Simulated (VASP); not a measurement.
# Cs2AgBiBr6 (Fm-3m) in VASP: notebook, part 2 of 2

VASP 6.6.1. The steps go on from the part before.

## 3. Relaxation of cell and atoms, PBE

This run uses another cell than the first one, of 35.43 Å³/atom.

INCAR

```
PREC = Accurate
ENCUT = 600
EDIFF = 1E-6
ISMEAR = 0
SIGMA = 0.02
LREAL = F
LASPH = T
NELM = 100
ALGO = Normal
ISIF = 3
LWAVE = F
LCHARG = F
GGA = PE
IBRION = 2
NSW = 100
EDIFFG = -0.005
```

KPOINTS

```
Automatic mesh
0
Gamma
  4 4 4
```

POSCAR

```
Cs2AgBiBr6
1.0
    0.0000000000      5.6161000000      5.6161000000
    5.6161000000      0.0000000000      5.6161000000
    5.6161000000      5.6161000000      0.0000000000
Cs Ag Bi Br
2 1 1 6
Direct
    0.2500000000      0.2500000000      0.2500000000
    0.7500000000      0.7500000000      0.7500000000
    0.5000000000      0.5000000000      0.5000000000
    0.0000000000      0.0000000000      0.0000000000
    0.2505500000      0.7494500000      0.2505500000
    0.2505500000      0.7494500000      0.7494500000
    0.7494500000      0.2505500000      0.7494500000
    0.7494500000      0.2505500000      0.2505500000
    0.2505500000      0.2505500000      0.7494500000
    0.7494500000      0.7494500000      0.2505500000
```

Potentials or basis: VASP PAW PBE potentials, release 64 (Cs_sv, Ag, Bi_d, Br).

Started as:

```
$ cat potpaw_PBE.64/Cs_sv/POTCAR potpaw_PBE.64/Ag/POTCAR potpaw_PBE.64/Bi_d/POTCAR potpaw_PBE.64/Br/POTCAR > POTCAR
$ mpirun -np 1 vasp_std > vasp.out
```

OUTCAR:

```text
PREC = Accurate
   ENCUT = 600
   EDIFF = 1E-6
   ISMEAR = 0
   LREAL = F
   LASPH = T
   NELM = 100
   ISIF = 3
   GGA = PE
   IBRION = 2
   NSW = 100
   EDIFFG = -0.005

 ion  position               nearest neighbor table
   1  0.250  0.250  0.250-
   2  0.750  0.750  0.750-
   3  0.500  0.500  0.500-   5 2.80   6 2.80   7 2.80   8 2.80   9 2.80  10 2.80
   4  0.000  0.000  0.000-   5 2.81   6 2.81   7 2.81   8 2.81   9 2.81  10 2.81
   5  0.251  0.749  0.251-   3 2.80   4 2.81
   6  0.251  0.749  0.749-   3 2.80   4 2.81
   7  0.749  0.251  0.749-   3 2.80   4 2.81
   8  0.749  0.251  0.251-   3 2.80   4 2.81
   9  0.251  0.251  0.749-   3 2.80   4 2.81
  10  0.749  0.749  0.251-   3 2.80   4 2.81

  LATTYP: Found a face centered cubic cell.
 ALAT       =    11.2322000000

  Lattice vectors:

 A1 = (   0.0000000000,   5.6161000000,   5.6161000000)
 A2 = (   5.6161000000,   0.0000000000,   5.6161000000)
 A3 = (   5.6161000000,   5.6161000000,   0.0000000000)

Analysis of symmetry for initial positions (statically):
=====================================================================
 Subroutine PRICEL returns:
 Original cell was already a primitive cell.

[... 157 lines left out ...]
   NGX = 31   NGY = 31   NGZ = 31

--------------------------------------- Ionic step        1  -------------------------------------------

 number of electron      85.9999996 magnetization

 Free energy of the ion-electron system (eV)
  ---------------------------------------------------
  ext. energy  EPLUGINS =         0.00000000
  ---------------------------------------------------
  free energy    TOTEN  =       -29.47640601 eV

  energy without entropy =      -29.47640601  energy(sigma->0) =      -29.47640601

------------------------ aborting loop because EDIFF is reached ----------------------------------------

  FORCE on cell =-STRESS in cart. coord.  units (eV):
  Direction    XX          YY          ZZ          XY          YZ          ZX
  --------------------------------------------------------------------------------------
  -------------------------------------------------------------------------------------
  Total        4.1278846      4.1278846      4.1278846      0.0000000      0.0000000      0.0000000
  in kB       18.6682514     18.6682514     18.6682514      0.0000000      0.0000000      0.0000000
  external PRESSURE =      18.6682514 kB  Pullay stress =       0.0000000 kB
[... 251 lines left out ...]
--------------------------------------- Ionic step        7  -------------------------------------------

 number of electron      86.0000006 magnetization

 Free energy of the ion-electron system (eV)
  ---------------------------------------------------
  ext. energy  EPLUGINS =         0.00000000
  ---------------------------------------------------
  free energy    TOTEN  =       -29.61404916 eV

  energy without entropy =      -29.61404916  energy(sigma->0) =      -29.61404916

 E-fermi :   0.9390     XC(G=0):  -7.8823

 val. band max:        0.7743584942   @ k =   0.5000   0.5000   0.0000
 cond. band min:       2.1020915867   @ k =   0.5000   0.0000   0.0000
 fundamental gap:      1.3277330925
 Fermi energy:         0.9390254259

 k-point     1 :       0.0000    0.0000    0.0000
  band No.  band energies     occupation
      1     -22.2401      2.00000
      2     -22.2401      2.00000
      3     -22.2172      2.00000
      4     -22.2172      2.00000
      5     -22.2172      2.00000
      6     -19.8583      2.00000
[... 458 lines left out ...]
  FREE ENERGIE OF THE ION-ELECTRON SYSTEM (eV)
  ---------------------------------------------------
  free  energy   TOTEN  =       -29.6140491550 eV

  energy  without entropy=      -29.6140491550  energy(sigma->0) =      -29.61404916

 reached required accuracy - stopping structural energy minimisation
```

OSZICAR:

```text
N       E                     dE             d eps       ncg     rms          rms(c)
DAV:   1     0.775067758574E+03    0.77507E+03   -0.40439E+04   816   0.166E+03
DAV:   2     0.537037713662E+02   -0.72136E+03   -0.70635E+03  1016   0.334E+02
DAV:   3    -0.280044509211E+02   -0.81708E+02   -0.81335E+02   957   0.128E+02
[... 64 lines left out ...]
DAV:   3    -0.296140711754E+02    0.14149E-03   -0.43813E-04   953   0.105E-01    0.324E-02
DAV:   4    -0.296140537609E+02    0.17414E-04   -0.48668E-05  1072   0.508E-02    0.104E-02
DAV:   5    -0.296140509734E+02    0.27875E-05   -0.86611E-06   814   0.222E-02    0.764E-03
DAV:   6    -0.296140489438E+02    0.20297E-05   -0.12207E-06   482   0.583E-03    0.154E-03
DAV:   7    -0.296140491550E+02   -0.21127E-06   -0.19417E-07   435   0.362E-03
   7 F= -.29614049E+02 E0= -.29614049E+02  d E =-.319318E-04
```

It took 14 min on 1 thread of Intel Xeon 6975P-C (Granite Rapids), shared host; peak memory 0.75 GiB.

What came out:

```yaml
Free_energy: -29.6140 eV
Relaxed_volume: 37.81 Å³/atom
Relaxed_cell: a = 8.116 Å, b = 8.116 Å, c = 8.116 Å, α = 60.00°, β = 60.00°, γ = 60.00°
Space_group_after_relaxing_to_0.1_Å: Fm-3m (No. 225)
Energy_gained_by_relaxing: 13.8 meV/atom
Ionic_steps: 7
Pressure_after_relaxing: 0.0 GPa
Band_gap_on_the_k_mesh: 1.33 eV (least direct gap 2.38 eV)
```

The path:
```
step  energy change (eV)  largest force (eV/Å)  pressure (GPa)  volume (Å³)
   1              0.0000                0.2944            1.87       354.27
   2             -0.1367                0.0207            0.10       375.86
   3             -0.1370                0.0353            0.02       377.00
   4             -0.1370                0.0292            0.05       376.53
   5             -0.1373                0.0193            0.04       376.84
   6             -0.1376                0.0058            0.02       377.59
   7             -0.1376                0.0009           -0.01       378.07
```

Final structure:
```
CELL_PARAMETERS angstrom
0.00000 5.73913 5.73913
5.73913 0.00000 5.73913
5.73913 5.73913 0.00000
ATOMIC_POSITIONS crystal
Cs 0.25000 0.25000 0.25000
Cs 0.75000 0.75000 0.75000
Ag 0.50000 0.50000 0.50000
Bi 0.00000 0.00000 0.00000
Br 0.25139 0.74861 0.25139
Br 0.25139 0.74861 0.74861
Br 0.74861 0.25139 0.74861
Br 0.74861 0.25139 0.25139
Br 0.25139 0.25139 0.74861
Br 0.74861 0.74861 0.25139
```

Caveat: spin-orbit coupling is left out, which moves the levels of the heavy elements. PBE usually gives volumes a little too large and moduli too small.

## 4. Single point, PBE

This run uses another cell than the first one, of 35.43 Å³/atom.

INCAR

```
ALGO = Normal
EDIFF = 1E-6
ENCUT = 520
GGA = PE
ISIF = 2
ISMEAR = 0
LASPH = True
LCHARG = True
LELF = True
LREAL = False
LVHAR = True
LWAVE = False
NBANDS = 54
NELM = 100
PREC = Accurate
SIGMA = 0.1
```

KPOINTS

```
k-points
0
Gamma
  4 4 4
```

POSCAR is that of step 3.

Started as:

```
$ cat potpaw_PBE.64/Cs_sv/POTCAR potpaw_PBE.64/Ag/POTCAR potpaw_PBE.64/Bi_d/POTCAR potpaw_PBE.64/Br/POTCAR > POTCAR
$ mpirun -np 1 vasp_std > vasp.out
```

Wall time 2.2 min (1 thread of Intel Xeon 6975P-C (Granite Rapids), shared host); peak memory 0.6 GiB.

It converged, with:

```yaml
Free_energy: -29.4769 eV
Pressure: 1.9 GPa
Largest_force: 0.294 eV/Å
Band_gap_on_the_k_mesh: 1.27 eV (least direct gap 2.47 eV)
```

Forces on the atoms (eV/Å):
```
Cs   0.000  0.000  0.000
Cs   0.000  0.000  0.000
Ag   0.000  0.000  0.000
Bi   0.000  0.000  0.000
Br   0.000  0.294  0.000
Br  -0.294  0.000  0.000
Br   0.000 -0.294  0.000
Br   0.294  0.000  0.000
Br   0.000  0.000  0.294
Br   0.000  0.000 -0.294
```

Levels at points of the mesh, in eV from the valence-band top:
| k point | band 39 | band 40 | band 41 | band 42 | band 43 | band 44 | band 45 | band 46 | band 47 | band 48 |
| --- | --- | --- | --- | --- | --- | --- | --- | --- | --- | --- |
| (0.00, 0.00, 0.00) | -1.24 | -1.24 | -1.24 | -0.70 | -0.70 | 2.31 | 2.31 | 2.31 | 3.61 | 4.49 |
| (0.50, 0.00, 0.00) | -1.54 | -1.54 | -1.39 | -1.28 | -1.28 | 1.27 | 3.72 | 3.72 | 4.92 | 5.07 |
| (0.50, 0.50, 0.00) | -1.58 | -1.58 | -1.26 | -0.70 | 0.00 | 2.82 | 2.82 | 3.20 | 4.35 | 5.24 |

Caveat: spin-orbit coupling is left out, which moves the levels of the heavy elements. A k mesh can miss the band edges.

## 5. Overview

| task | cell | cutoff (eV) | smearing | gap on the mesh (eV) | pressure (GPa) |
| --- | --- | --- | --- | --- | --- |
| single point | a = 8.120 Å, angles 60.0°, 10 atoms, atomic positions A | 520 | gaussian 0.02 eV | 1.33 | 0.0 |
| relaxation of cell and atoms | relaxed from a = 7.942 Å, angles 60.0°, 10 atoms, atomic positions B | 600 | gaussian 0.02 eV | 1.33 | 0.0 |
| single point | a = 7.942 Å, angles 60.0°, 10 atoms, atomic positions B | 520 | gaussian 0.1 eV | 1.27 | 1.9 |

Alike in all rows: level PBE; potentials or basis VASP PAW PBE potentials, release 64 (Cs_sv, Ag, Bi_d, Br); no spin polarisation; k mesh 4 × 4 × 4.

Caveats: spin-orbit coupling is left out, which moves the levels of the heavy elements.

Absolute energies hang on the potentials; compare differences alone.
